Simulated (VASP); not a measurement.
# CuRe3 in VASP: a series of runs

The runs below take CuRe3 through relaxation of cell and atoms, single point, with PBE.

Program: VASP 6.6.1. These are calculated values, not measurements. Logs are shortened: lines on timing, memory, paths and dates and some standing lists are left out, and cuts for length are marked.

**1. The cell of the first run**

The structure is cubic, space group Pm-3m (No. 221). The conventional cell has a = 3.841 Å, b = 3.841 Å, c = 3.841 Å, α = 90.00°, β = 90.00°, γ = 90.00°. Cu (site symmetry m-3m) has 12 Re at 2.72 Å within 3.6 Å. Within 3.6 Å of Re (site symmetry 4/mmm) lie 4 Cu at 2.72 Å and 8 Re at 2.72 Å.

The cell was generated, and may not be a known phase.

**2. Relaxation of cell and atoms, PBE**

INCAR

```
SYSTEM = CuRe3
PREC     = Accurate       ! precision mode
ENCUT    = 600            ! plane-wave cutoff, eV
EDIFF    = 1E-7           ! SCF threshold, eV
ISMEAR   = 0              ! smearing method
SIGMA    = 0.1            ! smearing width, eV
LREAL    = .False.        ! projectors in reciprocal space
LASPH    = .True.         ! aspherical terms in the spheres
NELM     = 100            ! most SCF steps
ALGO     = Fast           ! electronic algorithm
ISIF     = 3              ! what is computed and relaxed
LWAVE    = .False.        ! write WAVECAR
LCHARG   = .False.        ! write CHGCAR
GGA      = PE             ! functional
IBRION   = 2              ! ionic algorithm
NSW      = 100            ! ionic steps
EDIFFG   = -0.01          ! ionic threshold
```

KPOINTS

```
regular mesh
0
Gamma
  12 12 12
  0 0 0
```

POSCAR

```
CuRe3
1.0
    3.8407666384      0.0000000000      0.0000000000
    0.0000000000      3.8407666384      0.0000000000
    0.0000000000      0.0000000000      3.8407666384
Cu Re
1 3
Direct
    0.0000000000      0.0000000000      0.0000000000
    0.0000000000      0.5000000000      0.5000000000
    0.5000000000      0.0000000000      0.5000000000
    0.5000000000      0.5000000000      0.0000000000
```

Potentials or basis: VASP PAW PBE potentials, release 64 (Cu, Re).

On the command line:

```console
cat potpaw_PBE.64/Cu/POTCAR potpaw_PBE.64/Re/POTCAR > POTCAR
mpirun -np 1 vasp_std > vasp.out
```

OUTCAR:

```text
SYSTEM = CuRe3
   PREC = Accurate
   ENCUT = 600
   EDIFF = 1E-7
   ISMEAR = 0
   LREAL = .False.
   LASPH = .True.
   NELM = 100
   ISIF = 3
   GGA = PE
   IBRION = 2
   NSW = 100
   EDIFFG = -0.01

 ion  position               nearest neighbor table
   1  0.000  0.000  0.000-   2 2.72   3 2.72   4 2.72   2 2.72   3 2.72   2 2.72   4 2.72   2 2.72
                             3 2.72   4 2.72   3 2.72   4 2.72
   2  0.000  0.500  0.500-   1 2.72   3 2.72   4 2.72   1 2.72   4 2.72   1 2.72   3 2.72   1 2.72
                             3 2.72   4 2.72   4 2.72   3 2.72
   3  0.500  0.000  0.500-   1 2.72   2 2.72   4 2.72   1 2.72   4 2.72   2 2.72   4 2.72   4 2.72
                             1 2.72   2 2.72   1 2.72   2 2.72
   4  0.500  0.500  0.000-   1 2.72   2 2.72   3 2.72   2 2.72   3 2.72   1 2.72   3 2.72   3 2.72
                             1 2.72   2 2.72   2 2.72   1 2.72

  LATTYP: Found a simple cubic cell.
 ALAT       =     3.8407666384

  Lattice vectors:

 A1 = (   3.8407666384,   0.0000000000,   0.0000000000)
 A2 = (   0.0000000000,   3.8407666384,   0.0000000000)
 A3 = (   0.0000000000,   0.0000000000,   3.8407666384)

Analysis of symmetry for initial positions (statically):
=====================================================================
 Subroutine PRICEL returns:
 Original cell was already a primitive cell.

 Routine SETGRP: Setting up the symmetry group for a
 simple cubic supercell.

 Subroutine GETGRP returns: Found 48 space group operations
 (whereof 48 operations were pure point group operations)
 out of a pool of 48 trial point group operations.

The static configuration has the point symmetry O_h .

Analysis of symmetry for dynamics (positions and initial velocities):
=====================================================================
 Subroutine PRICEL returns:
 Original cell was already a primitive cell.

 Routine SETGRP: Setting up the symmetry group for a
 simple cubic supercell.

 Subroutine GETGRP returns: Found 48 space group operations
 (whereof 48 operations were pure point group operations)
 out of a pool of 48 trial point group operations.

The dynamic configuration has the point symmetry O_h .

 Subroutine INISYM returns: Found 48 space group operations
 (whereof 48 operations are pure point group operations),
 and found     1 'primitive' translations

----------------------------------------------------------------------------------------

                                     Primitive cell

  volume of cell :      56.6570

  direct lattice vectors                    reciprocal lattice vectors
     3.840766638  0.000000000  0.000000000     0.260364686  0.000000000  0.000000000
     0.000000000  3.840766638  0.000000000     0.000000000  0.260364686  0.000000000
     0.000000000  0.000000000  3.840766638     0.000000000  0.000000000  0.260364686

  length of vectors
     3.840766638  3.840766638  3.840766638     0.260364686  0.260364686  0.260364686

  position of ions in fractional coordinates (direct lattice)
     0.000000000  0.000000000  0.000000000
     0.000000000  0.500000000  0.500000000
     0.500000000  0.000000000  0.500000000
     0.500000000  0.500000000  0.000000000

  ion indices of the primitive-cell ions
   primitive index   ion index
                 1           1
                 2           2
                 3           3
                 4           4

----------------------------------------------------------------------------------------

 KPOINTS: regular mesh

Automatic generation of k-mesh.
 Grid dimensions read from file:
 generate k-points for:   12   12   12

 Generating k-lattice:

  Cartesian coordinates                     Fractional coordinates (reciprocal lattice)
     0.021697057  0.000000000  0.000000000     0.083333333  0.000000000  0.000000000
     0.000000000  0.021697057  0.000000000     0.000000000  0.083333333  0.000000000
     0.000000000  0.000000000  0.021697057     0.000000000  0.000000000  0.083333333

  Length of vectors
     0.021697057  0.021697057  0.021697057

  Shift w.r.t. Gamma in fractional coordinates (k-lattice)
     0.000000000  0.000000000  0.000000000

 Subroutine IBZKPT returns following result:
 ===========================================

 Found     84 irreducible k-points:

 Following reciprocal coordinates:
            Coordinates               Weight
  0.000000  0.000000  0.000000      1.000000
  0.083333  0.000000  0.000000      6.000000
  0.166667  0.000000  0.000000      6.000000
  0.250000  0.000000  0.000000      6.000000
  0.333333  0.000000  0.000000      6.000000
  0.416667  0.000000  0.000000      6.000000
[... 16 lines left out ...]
  0.333333  0.333333  0.000000     12.000000
  0.416667  0.333333  0.000000     24.000000
 [... further k-points ...]
   k-points           NKPTS =     84   k-points in BZ     NKDIM =     84   number of bands    NBANDS=     20
   number of dos      NEDOS =    301   number of ions     NIONS =      4
   total plane-waves  NPLWV =  32768
   dimension x,y,z NGX =    32 NGY =   32 NGZ =   32
   dimension x,y,z NGXF=    64 NGYF=   64 NGZF=   64
   ions per type =               1   3
   NGX,Y,Z   is equivalent  to a cutoff of  13.85, 13.85, 13.85 a.u.
   NGXF,Y,Z  is equivalent  to a cutoff of  27.70, 27.70, 27.70 a.u.
 SYSTEM =  CuRe3
   PREC   = accura    normal or accurate (medium, high low for compatibility)
   ISTART =      0    job   : 0-new  1-cont  2-samecut
   ICHARG =      2    charge: 1-file 2-atom 10-const
   ISPIN  =      1    spin polarized calculation?
   LNONCOLLINEAR =      F non collinear calculations
   LSORBIT =      F    spin-orbit coupling
   LASPH  =      T    aspherical Exc in radial PAW
   ENCUT  =  600.0 eV  44.10 Ry    6.64 a.u.   7.67  7.67  7.67*2*pi/ulx,y,z
   NELM   =    100;   NELMIN=  2; NELMDL= -5     # of ELM steps
   EDIFF  = 0.1E-06   stopping-criterion for ELM
   LREAL  =      F    real-space projection
   EDIFFG = -.1E-01   stopping-criterion for IOM
   NSW    =    100    number of steps for IOM
   IBRION =      2    ionic relax: 0-MD 1-quasi-New 2-CG
   NFREE  =      1    steps in history (QN), initial steepest desc. (CG)
   ISIF   =      3    stress and relaxation
   ISYM   =      2    0-nonsym 1-usesym 2-fastsym
   POTIM  = 0.5000    time-step for ionic-motion
   TEBEG  =    0.0;   TEEND  =   0.0 temperature during run
   PSTRESS=    0.0 pullay stress
   NELECT =      32.0000    total number of electrons
   NUPDOWN=      -1.0000    fix difference up-down
   EMIN   =  10.00;   EMAX   =-10.00  energy-range for DOS
   EFERMI =   0.00;   METHOD = LEGACY
   ISMEAR =     0;   SIGMA  =   0.10  broadening in eV -4-tet -1-fermi 0-gaus
   EFERMI_NEDOS =   21; number of points for ismear=-14 and -15
   IALGO  =     68    algorithm
   IMIX   =      4    mixing-type and parameters
     AMIX     =   0.40;   BMIX     =  1.00
     AMIX_MAG =   1.60;   BMIX_MAG =  1.00
  volume/ion in A,a.u.               =      14.16        95.59
  Fermi-wavevector in a.u.,A,eV,Ry     =   1.353236  2.557245 24.915640  1.831248
  Thomas-Fermi vector in A             =   2.480508
   LORBIT       =      0    0 simple, 1 ext, 2 COOP (PROOUT), +10 PAW based schemes
   GGA     = PE    functional components
   LHFCALC =     F    Hartree Fock is set to
   AEXX    =    0.0000 exact exchange contribution
   IVDW    =     0    specifies the selected vdW correction
   LEPSILON=     F    determine dielectric tensor
   LRPA    =     F    only Hartree local field effects (RPA)
 conjugate gradient relaxation of ions
 non-spin polarized calculation
 RMM-DIIS sequential band-by-band and
 Gauss-broadening in eV      SIGMA  =   0.10
  energy-cutoff  :      600.00
  volume of cell :       56.66
 maximum number of plane-waves:      1924
 NGX is ok and might be reduce to    32
   NGX = 15   NGY = 15   NGZ = 15

--------------------------------------- Ionic step        1  -------------------------------------------

 number of electron      31.9999989 magnetization

 Free energy of the ion-electron system (eV)
  ---------------------------------------------------
  ext. energy  EPLUGINS =         0.00000000
  ---------------------------------------------------
  free energy    TOTEN  =       -39.86130947 eV

  energy without entropy =      -39.84265005  energy(sigma->0) =      -39.85197976

------------------------ aborting loop EDIFF was not reached (unconverged)  ----------------------------

  FORCE on cell =-STRESS in cart. coord.  units (eV):
  Direction    XX          YY          ZZ          XY          YZ          ZX
  --------------------------------------------------------------------------------------
  -------------------------------------------------------------------------------------
  Total        0.2225283      0.2225283      0.2225283      0.0000000      0.0000000     -0.0000000
  in kB        6.2927728      6.2927728      6.2927728      0.0000000      0.0000000     -0.0000000
  external PRESSURE =       6.2927728 kB  Pullay stress =       0.0000000 kB
[... 25 lines left out ...]
--------------------------------------- Ionic step        2  -------------------------------------------

 number of electron      31.9999989 magnetization

------------------------ aborting loop because EDIFF is reached ----------------------------------------

  FORCE on cell =-STRESS in cart. coord.  units (eV):
  Direction    XX          YY          ZZ          XY          YZ          ZX
  --------------------------------------------------------------------------------------
  -------------------------------------------------------------------------------------
  Total       -0.6867131     -0.6867131     -0.6867131      0.0000000      0.0000000     -0.0000000
  in kB      -19.2637177    -19.2637177    -19.2637177      0.0000000      0.0000000     -0.0000000
  external PRESSURE =     -19.2637177 kB  Pullay stress =       0.0000000 kB
[... 25 lines left out ...]
--------------------------------------- Ionic step        3  -------------------------------------------

 number of electron      31.9999989 magnetization

 Free energy of the ion-electron system (eV)
  ---------------------------------------------------
  ext. energy  EPLUGINS =         0.00000000
  ---------------------------------------------------
  free energy    TOTEN  =       -39.86175387 eV

  energy without entropy =      -39.84252462  energy(sigma->0) =      -39.85213925

 E-fermi :   8.3183     XC(G=0): -13.4520

 val. band max:        8.3157831719   @ k =   0.5000   0.0000   0.0000
 cond. band min:       8.3183856787   @ k =   0.4167   0.3333   0.0833
 fundamental gap:      0.0026025068
 Fermi energy:         8.3182655144

 k-point     1 :       0.0000    0.0000    0.0000
  band No.  band energies     occupation
      1      -2.0274      2.00000
      2       0.9112      2.00000
      3       1.9196      2.00000
      4       1.9196      2.00000
      5       2.3494      2.00000
      6       2.3494      2.00000
[... 541 lines left out ...]
     19       9.3104      0.00000
     20       9.5423      0.00000

 [... further k-points ...]

------------------------ aborting loop because EDIFF is reached ----------------------------------------

  FORCE on cell =-STRESS in cart. coord.  units (eV):
  Direction    XX          YY          ZZ          XY          YZ          ZX
  --------------------------------------------------------------------------------------
  -------------------------------------------------------------------------------------
  Total        0.0287842      0.0287842      0.0287842     -0.0000000     -0.0000000      0.0000000
  in kB        0.8123047      0.8123047      0.8123047     -0.0000000     -0.0000000      0.0000000
  external PRESSURE =       0.8123047 kB  Pullay stress =       0.0000000 kB
[... 19 lines left out ...]
  FREE ENERGIE OF THE ION-ELECTRON SYSTEM (eV)
  ---------------------------------------------------
  free  energy   TOTEN  =       -39.8617538738 eV

  energy  without entropy=      -39.8425246186  energy(sigma->0) =      -39.85213925

 reached required accuracy - stopping structural energy minimisation
```

Run time: 17 min. Hardware: 1 thread of Oxide Virtual Turin-like, shared host; peak memory 0.24 GiB.

What came out:

| Quantity | Value |
| --- | --- |
| Free energy | -39.8618 eV |
| Relaxed volume | 14.19 Å³/atom |
| Relaxed cell | a = 3.843 Å, b = 3.843 Å, c = 3.843 Å, α = 90.00°, β = 90.00°, γ = 90.00° |
| Space group after relaxing (to 0.1 Å) | Pm-3m (No. 221) |
| Energy gained by relaxing | 0.1 meV/atom |
| Ionic steps | 3 |
| Pressure after relaxing | 0.1 GPa |
| Band gap on the k mesh | zero (bands 16 and 17 overlap by 2.48 eV) |

The path:
```csv
step,energy change (eV),largest force (eV/Å),pressure (GPa),volume (Å³)
1,0.0000,0.0000,0.63,56.66
2,0.0018,0.0000,-1.93,57.11
3,-0.0004,0.0000,0.08,56.77
```

Final structure:
```cif
data_structure
_symmetry_space_group_name_H-M 'P 1'
_symmetry_Int_Tables_number 1
_cell_length_a 3.8434
_cell_length_b 3.8434
_cell_length_c 3.8434
_cell_angle_alpha 90.000
_cell_angle_beta 90.000
_cell_angle_gamma 90.000
_cell_volume 56.77
loop_
_atom_site_label
_atom_site_type_symbol
_atom_site_fract_x
_atom_site_fract_y
_atom_site_fract_z
_atom_site_occupancy
Cu1 Cu 0.00000 0.00000 0.00000 1
Re1 Re 0.00000 0.50000 0.50000 1
Re2 Re 0.50000 0.00000 0.50000 1
Re3 Re 0.50000 0.50000 0.00000 1
```

Levels at points of the mesh, in eV from the Fermi level:
| k point | band 13 | band 14 | band 15 | band 16 | band 17 | band 18 | band 19 | band 20 |
| --- | --- | --- | --- | --- | --- | --- | --- | --- |
| (0.00, 0.00, 0.00) | 0.59 | 0.59 | 0.59 | 1.76 | 1.76 | 1.76 | 2.16 | 2.16 |
| (0.50, 0.00, 0.00) | -1.75 | -1.51 | -1.51 | -0.86 | 0.00 | 0.10 | 0.10 | 0.21 |
| (0.50, 0.50, 0.00) | -3.47 | -1.49 | -1.49 | -0.64 | -0.64 | -0.58 | 0.75 | 1.03 |
| (0.50, 0.50, 0.50) | -0.82 | -0.82 | -0.82 | 0.13 | 0.25 | 0.25 | 0.26 | 1.33 |

Caveat: spin-orbit coupling is left out, which moves the levels of the heavy elements.

**3. Single point, PBE**

INCAR

```
PREC = Accurate
ENCUT = 520
EDIFF = 1E-6
ISMEAR = 0
SIGMA = 0.2
LREAL = False
LASPH = True
NELM = 100
ALGO = Fast
ISIF = 2
LWAVE = False
LCHARG = False
GGA = PE
NBANDS = 42
```

KPOINTS

```
regular mesh
0
Gamma
  6 6 4
```

POSCAR

```
CuRe3
1.0
    0.0015525289      3.8413778144      0.0001724067
    0.0012198763      0.0001839157      3.8446553455
    7.6930894947      0.0031250519      0.0024059589
Cu Re
2 6
Direct
    1.0001625612      0.0001769161      0.5000017751
    0.0000437225      0.0000593293     -0.0000097863
    0.5002703758      0.5001615381      0.0000310599
    0.5001754497      0.5001577707      0.5000295141
   -0.0008832094      0.5001683653      0.2499240120
   -0.0006689466      0.5001713137      0.7499628467
    0.5005205608     -0.0004953688      0.2500331582
    0.5003794862     -0.0003998643      0.7500274203
```

Potentials or basis: VASP PAW PBE potentials, release 64 (Cu, Re).

On the command line:

```console
cat potpaw_PBE.64/Cu/POTCAR potpaw_PBE.64/Re/POTCAR > POTCAR
mpirun -np 1 vasp_std > vasp.out
```

Wall time 17 min (1 thread of Oxide Virtual Turin-like, shared host); peak memory 0.4 GiB.

Results (log left out):

- Free energy: -79.7297 eV
- Pressure: -0.1 GPa
- Largest force: 0.008 eV/Å
- Band gap on the k mesh: zero (bands 32 and 33 overlap by 1.34 eV)

Forces in eV/Å, atoms in the order of the input:
```
Cu  -0.001  0.002 -0.002
Cu   0.000  0.007  0.002
Re   0.000 -0.004 -0.003
Re   0.000  0.002  0.000
Re   0.006  0.001  0.001
Re   0.000 -0.001  0.001
Re  -0.002 -0.005  0.001
Re  -0.003 -0.002  0.000
```

Stress tensor (GPa, compression positive):
```
-0.15 -0.11 -0.08
-0.11 -0.04 -0.01
-0.08 -0.01 -0.15
```

Levels at points of the mesh, in eV from the Fermi level:
| k point | band 28 | band 29 | band 30 | band 31 | band 32 | band 33 | band 34 | band 35 | band 36 | band 37 |
| --- | --- | --- | --- | --- | --- | --- | --- | --- | --- | --- |
| (0.00, 0.00, 0.00) | -0.87 | 0.00 | 0.09 | 0.10 | 0.20 | 0.58 | 0.58 | 0.59 | 1.74 | 1.75 |
| (0.50, 0.00, 0.00) | -1.50 | -1.50 | -1.49 | -0.86 | -0.66 | -0.64 | -0.59 | -0.01 | 0.09 | 0.10 |
| (0.00, 0.50, 0.00) | -1.51 | -1.50 | -1.49 | -0.87 | -0.66 | -0.64 | -0.59 | -0.01 | 0.09 | 0.10 |
| (0.50, 0.50, 0.00) | -0.82 | -0.82 | -0.81 | -0.65 | -0.64 | -0.58 | 0.12 | 0.24 | 0.25 | 0.26 |
| (0.00, 0.00, 0.50) | -1.16 | -0.23 | -0.23 | 0.28 | 0.28 | 0.88 | 0.88 | 1.40 | 1.40 | 1.41 |
| (0.50, 0.00, 0.50) | -1.70 | -1.06 | -1.06 | -0.91 | -0.91 | -0.63 | -0.63 | 0.31 | 0.31 | 0.89 |
| (0.00, 0.50, 0.50) | -1.70 | -1.06 | -1.05 | -0.91 | -0.91 | -0.64 | -0.64 | 0.31 | 0.31 | 0.89 |
| (0.50, 0.50, 0.50) | -2.03 | -1.94 | -1.94 | -1.80 | -1.80 | 0.52 | 0.53 | 0.53 | 0.53 | 1.02 |

Caveat: spin-orbit coupling is left out, which moves the levels of the heavy elements.
